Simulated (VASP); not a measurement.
# InAs (F-43m) in VASP: single point with PBE

Aim: the single point of InAs with PBE.

Everything below comes from runs of VASP 6.6.1. Logs are shortened: lines on timing, memory, paths and dates and some standing lists are left out, and cuts for length are marked.

## (1) The cell of the first run

The structure is cubic, space group F-43m (No. 216). Conventional cell: a = 6.187 Å, b = 6.187 Å, c = 6.187 Å, α = 90.00°, β = 90.00°, γ = 90.00°. In (site symmetry -43m) has 4 As at 2.68 Å within 3.5 Å. As (site symmetry -43m) has 4 In at 2.68 Å within 3.5 Å.

## (2) Single point, PBE

The input, POSCAR:

```
InAs
1.0
    0.0000000000      3.0932871637      3.0932871637
    3.0932871637      0.0000000000      3.0932871637
    3.0932871637      3.0932871637      0.0000000000
In As
1 1
Direct
    0.0000000000      0.0000000000      0.0000000000
    0.2500000000      0.2500000000      0.2500000000
```

The input, INCAR.step1:

```
SYSTEM = InAs
PREC = Accurate ; ENCUT = 400
EDIFF = 1E-6 ; ISMEAR = 0
SIGMA = 0.1 ; LREAL = .FALSE.
LASPH = .TRUE. ; NELM = 120
ALGO = Normal ; ISIF = 2
LWAVE = .FALSE. ; LCHARG = .TRUE.
GGA = PE ; NBANDS = 16
GGA_COMPAT = .FALSE. ; NEDOS = 2001
LORBIT = 11
```

The input, KPOINTS.step1:

```
regular mesh
0
G
  12 12 12
  0 0 0
```

The input, INCAR.step2:

```
SYSTEM = InAs
PREC = Accurate ; ENCUT = 400
EDIFF = 1E-6 ; ISMEAR = -5
SIGMA = 0.1 ; LREAL = .FALSE.
LASPH = .TRUE. ; NELM = 120
ALGO = Normal ; ISIF = 2
LWAVE = .FALSE. ; LCHARG = .FALSE.
GGA = PE ; LORBIT = 11
NBANDS = 16 ; NEDOS = 1001
ICHARG = 11 ; GGA_COMPAT = .FALSE.
```

The input, KPOINTS.step2:

```
regular mesh
0
G
  18 18 18
  0 0 0
```

Potentials or basis: VASP PAW PBE potentials, release 64 (In_d, As).

On the command line:

```bash
$ cat potpaw_PBE.64/In_d/POTCAR potpaw_PBE.64/As/POTCAR > POTCAR
$ cp INCAR.step1 INCAR
$ cp KPOINTS.step1 KPOINTS
$ mpirun -np 1 vasp_std > vasp.out
$ cp INCAR.step2 INCAR
$ cp KPOINTS.step2 KPOINTS
$ mpirun -np 1 vasp_std > vasp.out
```

OUTCAR:

```text
SYSTEM = InAs
   PREC = Accurate
   ENCUT = 400
   EDIFF = 1E-6
   ISMEAR = -5
   LREAL = .FALSE.
   LASPH = .TRUE.
   NELM = 120
   ISIF = 2
   GGA = PE
   LORBIT = 11
   ICHARG = 11

 ion  position               nearest neighbor table
   1  0.000  0.000  0.000-   2 2.68   2 2.68   2 2.68   2 2.68
   2  0.250  0.250  0.250-   1 2.68   1 2.68   1 2.68   1 2.68

  LATTYP: Found a face centered cubic cell.
 ALAT       =     6.1865743274

  Lattice vectors:

 A1 = (   0.0000000000,   3.0932871637,   3.0932871637)
 A2 = (   3.0932871637,   0.0000000000,   3.0932871637)
 A3 = (   3.0932871637,   3.0932871637,   0.0000000000)

Analysis of symmetry for initial positions (statically):
=====================================================================
 Subroutine PRICEL returns:
 Original cell was already a primitive cell.

 Routine SETGRP: Setting up the symmetry group for a
 face centered cubic supercell.

 Subroutine GETGRP returns: Found 24 space group operations
 (whereof 24 operations were pure point group operations)
 out of a pool of 48 trial point group operations.

The static configuration has the point symmetry T_d .

Analysis of symmetry for dynamics (positions and initial velocities):
=====================================================================
 Subroutine PRICEL returns:
 Original cell was already a primitive cell.

 Routine SETGRP: Setting up the symmetry group for a
 face centered cubic supercell.

 Subroutine GETGRP returns: Found 24 space group operations
 (whereof 24 operations were pure point group operations)
 out of a pool of 48 trial point group operations.

The dynamic configuration has the point symmetry T_d .

 Subroutine INISYM returns: Found 24 space group operations
 (whereof 24 operations are pure point group operations),
 and found     1 'primitive' translations

----------------------------------------------------------------------------------------

                                     Primitive cell

  volume of cell :      59.1958

  direct lattice vectors                    reciprocal lattice vectors
     0.000000000  3.093287164  3.093287164    -0.161640344  0.161640344  0.161640344
     3.093287164  0.000000000  3.093287164     0.161640344 -0.161640344  0.161640344
     3.093287164  3.093287164  0.000000000     0.161640344  0.161640344 -0.161640344

  length of vectors
     4.374568659  4.374568659  4.374568659     0.279969288  0.279969288  0.279969288

  position of ions in fractional coordinates (direct lattice)
     0.000000000  0.000000000  0.000000000
     0.250000000  0.250000000  0.250000000

  ion indices of the primitive-cell ions
   primitive index   ion index
                 1           1
                 2           2

----------------------------------------------------------------------------------------

 KPOINTS: regular mesh

Automatic generation of k-mesh.
 Grid dimensions read from file:
 generate k-points for:   18   18   18

 Generating k-lattice:

  Cartesian coordinates                     Fractional coordinates (reciprocal lattice)
    -0.008980019  0.008980019  0.008980019     0.055555556  0.000000000  0.000000000
     0.008980019 -0.008980019  0.008980019     0.000000000  0.055555556  0.000000000
     0.008980019  0.008980019 -0.008980019     0.000000000  0.000000000  0.055555556

  Length of vectors
     0.015553849  0.015553849  0.015553849

  Shift w.r.t. Gamma in fractional coordinates (k-lattice)
     0.000000000  0.000000000  0.000000000

 TETIRR: Found    806 inequivalent tetrahedra from    34992

 Subroutine IBZKPT returns following result:
 ===========================================

 Found    195 irreducible k-points:

 Following reciprocal coordinates:
            Coordinates               Weight
  0.000000  0.000000  0.000000      1.000000
  0.055556  0.000000  0.000000      8.000000
  0.111111  0.000000  0.000000      8.000000
  0.166667  0.000000  0.000000      8.000000
  0.222222  0.000000  0.000000      8.000000
  0.277778  0.000000  0.000000      8.000000
[... 16 lines left out ...]
 -0.277778  0.055556  0.000000     24.000000
 -0.222222  0.055556  0.000000     24.000000
 [... further k-points ...]
   k-points           NKPTS =    195   k-points in BZ     NKDIM =    195   number of bands    NBANDS=     16
   number of dos      NEDOS =   1001   number of ions     NIONS =      2
   total plane-waves  NPLWV =  27000
   dimension x,y,z NGX =    30 NGY =   30 NGZ =   30
   dimension x,y,z NGXF=    60 NGYF=   60 NGZF=   60
   ions per type =               1   1
   NGX,Y,Z   is equivalent  to a cutoff of  11.40, 11.40, 11.40 a.u.
   NGXF,Y,Z  is equivalent  to a cutoff of  22.80, 22.80, 22.80 a.u.
 SYSTEM =  InAs
   PREC   = accura    normal or accurate (medium, high low for compatibility)
   ISTART =      0    job   : 0-new  1-cont  2-samecut
   ICHARG =     11    charge: 1-file 2-atom 10-const
   ISPIN  =      1    spin polarized calculation?
   LNONCOLLINEAR =      F non collinear calculations
   LSORBIT =      F    spin-orbit coupling
   LASPH  =      T    aspherical Exc in radial PAW
   ENCUT  =  400.0 eV  29.40 Ry    5.42 a.u.   7.13  7.13  7.13*2*pi/ulx,y,z
   NELM   =    120;   NELMIN=  2; NELMDL=  0     # of ELM steps
   EDIFF  = 0.1E-05   stopping-criterion for ELM
   LREAL  =      F    real-space projection
   EDIFFG = 0.1E-04   stopping-criterion for IOM
   NSW    =      0    number of steps for IOM
   IBRION =     -1    ionic relax: 0-MD 1-quasi-New 2-CG
   NFREE  =      0    steps in history (QN), initial steepest desc. (CG)
   ISIF   =      2    stress and relaxation
   ISYM   =      2    0-nonsym 1-usesym 2-fastsym
   POTIM  = 0.5000    time-step for ionic-motion
   TEBEG  =    0.0;   TEEND  =   0.0 temperature during run
   PSTRESS=    0.0 pullay stress
   NELECT =      18.0000    total number of electrons
   NUPDOWN=      -1.0000    fix difference up-down
   EMIN   =  10.00;   EMAX   =-10.00  energy-range for DOS
   EFERMI =   0.00;   METHOD = LEGACY
   ISMEAR =    -5;   SIGMA  =   0.10  broadening in eV -4-tet -1-fermi 0-gaus
   EFERMI_NEDOS =   21; number of points for ismear=-14 and -15
   IALGO  =     38    algorithm
   IMIX   =      4    mixing-type and parameters
     AMIX     =   0.40;   BMIX     =  1.00
     AMIX_MAG =   1.60;   BMIX_MAG =  1.00
  volume/ion in A,a.u.               =      29.60       199.74
  Fermi-wavevector in a.u.,A,eV,Ry     =   1.100868  2.080340 16.489055  1.211911
  Thomas-Fermi vector in A             =   2.237287
   LORBIT       =     11    0 simple, 1 ext, 2 COOP (PROOUT), +10 PAW based schemes
   GGA     = PE    functional components
   LHFCALC =     F    Hartree Fock is set to
   AEXX    =    0.0000 exact exchange contribution
   IVDW    =     0    specifies the selected vdW correction
   LEPSILON=     F    determine dielectric tensor
   LRPA    =     F    only Hartree local field effects (RPA)
 non-spin polarized calculation
 Fermi weights with tetrahedron method with Bloechl corrections
  energy-cutoff  :      400.00
  volume of cell :       59.20
 maximum number of plane-waves:      1090
 NGX is ok and might be reduce to    30

 number of electron      18.0000004 magnetization

 Free energy of the ion-electron system (eV)
  ---------------------------------------------------
  ext. energy  EPLUGINS =         0.00000000
  ---------------------------------------------------
  free energy    TOTEN  =        -7.71976922 eV

  energy without entropy =       -7.71976922  energy(sigma->0) =       -7.71976922

 E-fermi :   3.8409     XC(G=0):  -8.7961

 val. band max:        3.8407724154   @ k =   0.0000   0.0000   0.0000
 cond. band min:       3.8407727309   @ k =   0.0000   0.0000   0.0000
 fundamental gap:      0.0000003155
 Fermi energy:         3.8408515980

 k-point     1 :       0.0000    0.0000    0.0000
  band No.  band energies     occupation
      1     -10.4266      2.00000
      2     -10.4266      2.00000
      3     -10.4266      2.00000
      4     -10.3252      2.00000
      5     -10.3252      2.00000
      6      -7.6006      2.00000
[... 8 lines left out ...]
     15      13.3458      0.00000
     16      13.3458      0.00000

 k-point     2 :       0.0556    0.0000    0.0000
  band No.  band energies     occupation
      1     -10.4296      2.00000
      2     -10.4256      2.00000
      3     -10.4256      2.00000
      4     -10.3252      2.00000
      5     -10.3252      2.00000
      6      -7.5721      2.00000
[... 8 lines left out ...]
     15      13.0412      0.00000
     16      13.0412      0.00000

 k-point     3 :       0.1111    0.0000    0.0000
  band No.  band energies     occupation
      1     -10.4383      2.00000
      2     -10.4229      2.00000
      3     -10.4229      2.00000
      4     -10.3252      2.00000
      5     -10.3252      2.00000
      6      -7.4879      2.00000
[... 8 lines left out ...]
     15      12.6306      0.00000
     16      12.6306      0.00000

 k-point     4 :       0.1667    0.0000    0.0000
  band No.  band energies     occupation
      1     -10.4512      2.00000
      2     -10.4189      2.00000
      3     -10.4189      2.00000
      4     -10.3251      2.00000
      5     -10.3251      2.00000
      6      -7.3524      2.00000
[... 8 lines left out ...]
     15      12.3496      0.00000
     16      12.3496      0.00000

 k-point     5 :       0.2222    0.0000    0.0000
  band No.  band energies     occupation
      1     -10.4668      2.00000
      2     -10.4144      2.00000
      3     -10.4144      2.00000
      4     -10.3246      2.00000
      5     -10.3246      2.00000
      6      -7.1734      2.00000
[... 8 lines left out ...]
     15      12.2629      0.00000
     16      12.2629      0.00000

 k-point     6 :       0.2778    0.0000    0.0000
  band No.  band energies     occupation
      1     -10.4828      2.00000
      2     -10.4100      2.00000
      3     -10.4100      2.00000
      4     -10.3236      2.00000
      5     -10.3236      2.00000
      6      -6.9634      2.00000
[... 8 lines left out ...]
     15      12.4055      0.00000
     16      12.4055      0.00000
[... 267 lines left out ...]
 k-point    21 :      -0.3889    0.0556    0.0000
  band No.  band energies     occupation
      1     -10.5133      2.00000
      2     -10.4023      2.00000
      3     -10.4019      2.00000
      4     -10.3215      2.00000
      5     -10.3196      2.00000
      6      -6.4614      2.00000
[... 8 lines left out ...]
     15      13.1295      0.00000
     16      14.0382      0.00000

 k-point    22 :      -0.3333    0.0556    0.0000
  band No.  band energies     occupation
      1     -10.5032      2.00000
      2     -10.4050      2.00000
      3     -10.4038      2.00000
      4     -10.3235      2.00000
      5     -10.3205      2.00000
      6      -6.6504      2.00000
[... 8 lines left out ...]
     15      12.5363      0.00000
     16      13.4910      0.00000

 k-point    23 :      -0.2778    0.0556    0.0000
  band No.  band energies     occupation
      1     -10.4897      2.00000
      2     -10.4086      2.00000
      3     -10.4067      2.00000
      4     -10.3252      2.00000
      5     -10.3216      2.00000
      6      -6.8685      2.00000
[... 8 lines left out ...]
     15      12.1151      0.00000
     16      13.0534      0.00000

 k-point    24 :      -0.2222    0.0556    0.0000
  band No.  band energies     occupation
      1     -10.4744      2.00000
      2     -10.4131      2.00000
      3     -10.4105      2.00000
      4     -10.3262      2.00000
      5     -10.3227      2.00000
      6      -7.0836      2.00000
[... 8 lines left out ...]
     15      12.1634      0.00000
     16      12.8451      0.00000

 [... further k-points ...]

------------------------ aborting loop because EDIFF is reached ----------------------------------------

  FORCE on cell =-STRESS in cart. coord.  units (eV):
  Direction    XX          YY          ZZ          XY          YZ          ZX
  --------------------------------------------------------------------------------------
  -------------------------------------------------------------------------------------
  Total        0.0116089      0.0116089      0.0116089      0.0000000      0.0000000     -0.0000000
  in kB        0.3142030      0.3142030      0.3142030      0.0000000      0.0000000     -0.0000000
  external PRESSURE =       0.3142030 kB  Pullay stress =       0.0000000 kB

 VOLUME and BASIS-vectors are now :
 -----------------------------------------------------------------------------
  energy-cutoff  :      400.00
  volume of cell :       59.20
      direct lattice vectors                 reciprocal lattice vectors
     0.000000000  3.093287164  3.093287164    -0.161640344  0.161640344  0.161640344
     3.093287164  0.000000000  3.093287164     0.161640344 -0.161640344  0.161640344
     3.093287164  3.093287164  0.000000000     0.161640344  0.161640344 -0.161640344

 POSITION                                       TOTAL-FORCE (eV/Angst)
 -----------------------------------------------------------------------------------
      0.00000      0.00000      0.00000         0.000000      0.000000      0.000000
      1.54664      1.54664      1.54664        -0.000000     -0.000000     -0.000000
 -----------------------------------------------------------------------------------
    total drift:                                0.000000      0.000000      0.000000

  FREE ENERGIE OF THE ION-ELECTRON SYSTEM (eV)
  ---------------------------------------------------
  free  energy   TOTEN  =        -7.7197692222 eV

  energy  without entropy=       -7.7197692222  energy(sigma->0) =       -7.71976922

 total charge

# of ion       s       p       d       tot
------------------------------------------
    1        0.850   0.670   9.880  11.400
    2        1.226   1.526   0.019   2.771
--------------------------------------------------
tot          2.076   2.196   9.899  14.171
```

Wall time 2.9 min (1 thread of Intel Xeon (Emerald Rapids), shared host); peak memory 0.25 GiB.

Results:

| Property | Result |
| --- | --- |
| Valence electrons inside the program's atomic spheres | In 11.40; As 2.77 |

Caveat: spin-orbit coupling is left out, which moves the levels of the heavy elements.
